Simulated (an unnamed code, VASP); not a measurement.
**Two plane-wave programs on AgCl**

INCAR

```
PREC = Accurate ; ENCUT = 520
EDIFF = 1E-7 ; ISMEAR = 0
SIGMA = 0.05 ; LREAL = False
LASPH = True ; NELM = 80
ALGO = Normal ; ISIF = 2
LWAVE = False ; LCHARG = False
GGA = PE ; NBANDS = 16
```

File KPOINTS:

```
regular mesh
0
Gamma
  8 8 8
```

File POSCAR:

```
AgCl
1.0
    0.0000000000      2.8060228508      2.8060228508
    2.8060228508      0.0000000000      2.8060228508
    2.8060228508      2.8060228508      0.0000000000
Ag Cl
1 1
Direct
    0.4775480680      0.5224519320      0.5523878412
    0.0683173339     -0.0683173339     -0.1594071124
```

Input for the unnamed code:

```yaml
crystal:
  lattice:
    - [0.0, 2.8060228508, 2.8060228508]
    - [2.8060228508, 0.0, 2.8060228508]
    - [2.8060228508, 2.8060228508, 0.0]
  atoms:
    - { symbol: Ag, position: [0.477548068, 0.522451932, 0.5523878412] }
    - { symbol: Cl, position: [0.0683173339, -0.0683173339, -0.1594071124] }
basis:
  ecutwfc: 420
kpoints:
  mp_grid: { grid: [8, 8, 8] }
hamiltonian:
  xc: pbe
scf:
  occupations: { method: gaussian, width: 0.05 }
output:
  forces: true
  stress: true
  eigenvalues: true
```

Change from the starting cell: mode 4 frozen in at -0.639 Å and mode 5 at -0.256 Å (largest displacements).

Alike in both runs: task single point; functional PBE; k mesh 8 × 8 × 8; occupations gaussian, width 0.05 eV; no spin polarisation.

```csv
,VASP,unnamed code
version,VASP 6.6.1,unnamed code
potentials or method,"VASP PAW PBE potentials, release 64 (Ag, Cl)","scalar-relativistic, plane waves, PAW"
plane-wave cutoff (eV),520,420
valence electrons in the cell,18,26
```

|  | VASP | unnamed code | unnamed code less VASP |
| --- | --- | --- | --- |
| gap on the k mesh at the Fermi level (eV) | 1.40 | 1.39 | -0.004 |
| least direct gap on the mesh (eV) | 1.79 | 1.79 | -0.008 |
| pressure (GPa) | 20.2 | 20.5 | +0.31 |
| traceless stress, the component that is largest in VASP (GPa) | 35.07 | 35.50 | +0.429 |
| rms of the force components (eV/Å) | 4.241 | 4.296 | +0.0548 |

Atom by atom the forces differ by 0.055 eV/Å (rms over components). VASP's potentials hold 18 valence electrons a cell and the unnamed code's 26, so a difference there can come from the potentials and not from the codes.

Run times:

- unnamed code: 9.2 s of wall time on 1 thread of an Arm Neoverse V1, started by `dft run input.yaml --threads 1 --pin off --max-ram 2048MiB --backend cpu --events-out ev --progress --plain --runs-dir out`.

Each run was timed once on a host shared with other jobs, which can slow it. A run may also have computed things that aren't shown. The unnamed code was a development build.
